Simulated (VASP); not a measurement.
KTaO3, 5 atoms in the cell. It takes space group Pm-3m (No. 221, cubic). The conventional cell has a = 3.959 Å, b = 3.959 Å, c = 3.959 Å, α = 90.00°, β = 90.00°, γ = 90.00°. Within 3.7 Å of K (site symmetry m-3m) lie 12 O at 2.80 Å and 8 Ta at 3.43 Å. Within 2.6 Å of Ta (site symmetry m-3m) lie 6 O at 1.98 Å. O (site symmetry 4/mmm) has 2 Ta at 1.98 Å within 2.6 Å. 

```yaml
Program: VASP 6.6.1
Task: single point
Functional: PBEsol
Potentials_or_basis: VASP PAW PBE potentials, release 64 (K_sv, Ta_pv, O)
Cutoff: 600 eV
k_mesh: 8 × 8 × 8
Occupations: gaussian, width 0.01 eV
Spin: no spin polarisation
Dipole_correction: no
Further_INCAR_settings: ALGO = Normal; EDIFF = 1e-06; NBANDS = 27
```

Potentials or basis: VASP PAW PBE potentials, release 64 (K_sv, Ta_pv, O).

The run is started by

```sh
$ cat potpaw_PBE.64/K_sv/POTCAR potpaw_PBE.64/Ta_pv/POTCAR potpaw_PBE.64/O/POTCAR > POTCAR
$ mpirun -np 1 vasp_std > vasp.out
```

Hardware: 1 thread of Oxide Virtual Turin-like Processor, on a shared host.

Q: How long does it take, and how much memory?

A: It took 110 s on 1 thread of Oxide Virtual Turin-like Processor, on a shared host, peak memory 0.18 GiB. Counts: scf iterations 13, k points 35.
